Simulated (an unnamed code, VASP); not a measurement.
**Ge2N in VASP and in the unnamed code**

The input POSCAR:

```
Ge2N
1.0
   -2.1085700000      2.1085700000      2.7017000000
    2.1085700000     -2.1085700000      2.7017000000
    2.1085700000      2.1085700000     -2.7017000000
Ge N
2 1
Direct
    0.0000000000      0.5000000000      0.5000000000
    0.5000000000      0.0000000000      0.5000000000
    0.5000000000      0.5000000000      0.0000000000
```

INCAR.step1

```
SYSTEM = Ge2N
PREC     = Accurate       ! precision mode
ENCUT    = 520            ! plane-wave cutoff, eV
EDIFF    = 1E-5           ! SCF threshold, eV
ISMEAR   = -1             ! smearing method
SIGMA    = 0.05           ! smearing width, eV
LREAL    = .False.        ! projectors in reciprocal space
LASPH    = .True.         ! aspherical terms in the spheres
NELM     = 80             ! most SCF steps
ALGO     = Normal         ! electronic algorithm
ISIF     = 2              ! what is computed and relaxed
LWAVE    = .True.         ! write WAVECAR
LCHARG   = .False.        ! write CHGCAR
GGA      = PE             ! functional
NBANDS   = 24             ! bands
KPAR     = 4
```

Contents of INCAR.step2:

```
SYSTEM = Ge2N
PREC     = Accurate       ! precision mode
ENCUT    = 520            ! plane-wave cutoff, eV
EDIFF    = 1E-6           ! SCF threshold, eV
ISMEAR   = -1             ! smearing method
SIGMA    = 0.05           ! smearing width, eV
LREAL    = .False.        ! projectors in reciprocal space
LASPH    = .True.         ! aspherical terms in the spheres
NELM     = 80             ! most SCF steps
ALGO     = Normal         ! electronic algorithm
ISIF     = 2              ! what is computed and relaxed
LWAVE    = .False.        ! write WAVECAR
LCHARG   = .False.        ! write CHGCAR
GGA      = PE             ! functional
LHFCALC  = .True.         ! exact exchange
AEXX     = 0.25           ! exact-exchange fraction
HFSCREEN = 0.4            ! screening, 1/A
PRECFOCK = Normal       
ISTART   = 1            
NBANDS   = 24             ! bands
KPAR     = 4
```

The input KPOINTS:

```
Automatic mesh
0
Gamma
  5 5 5
  0 0 0
```

File input.yaml:

```yaml
crystal:
  lattice:
    - [-2.10857, 2.10857, 2.7017]
    - [2.10857, -2.10857, 2.7017]
    - [2.10857, 2.10857, -2.7017]
  atoms:
    - { symbol: Ge, position: [0.0, 0.5, 0.5] }
    - { symbol: Ge, position: [0.5, 0.0, 0.5] }
    - { symbol: "N", position: [0.5, 0.5, 0.0] }
hamiltonian:
  xc: { exchange: pbe, correlation: pbe, exx: { coeff: 0.25, omega: 0.4 } }
  pseudopotentials: { kind: paw }
kpoints:
  mp_grid: { grid: [5, 5, 5] }
scf:
  occupations: { method: fermi_dirac, width: 0.05 }
output:
  forces: true
  stress: true
  eigenvalues: true
```

Alike in both runs: task single point; functional PBE-based screened hybrid with 25 % exact exchange with a share of 0.25 of exact exchange and HFSCREEN = 0.4; k mesh 5 × 5 × 5; occupations fermi-dirac, width 0.05 eV; no spin polarisation.

```csv
,VASP,unnamed code
version,VASP 6.6.1,unnamed code
potentials or method,"VASP PAW PBE potentials, release 64 (Ge_d, N)",unnamed-code PAW
plane-wave cutoff (eV),520,420
valence electrons in the cell,33,33
```

```tsv
	VASP	unnamed code	unnamed code less VASP
gap on the k mesh at the Fermi level (eV)	none	none	-
pressure (GPa)	-4.6	-4.7	-0.13
traceless stress, the component that is largest in VASP (GPa)	1.35	1.43	+0.072
```

VASP's potentials were made for PBE, not for PBE-based screened hybrid with 25 % exact exchange. A gap of «none» marks a metal or a gap that the smearing closes.

The k mesh is coarse, so the values compare programs but aren't converged.

Run times:

|  | VASP | unnamed code |
| --- | --- | --- |
| wall time | not given | 20 s |
| run on | 4 cores (one MPI rank each) | 2 threads |
| processor | Intel Xeon Platinum 8259CL (Skylake/Cascade Lake) | Arm Neoverse V1 |
| launch command | `mpirun -np 4 vasp_std > vasp.out` | `dft run input.yaml --threads 2 --pin off --max-ram 5632MiB --backend cpu --events-out ev --progress --plain --runs-dir out` |

Each run was timed once on a shared host, so it is rough. A time includes anything else that the run computed. The unnamed code was a development build.
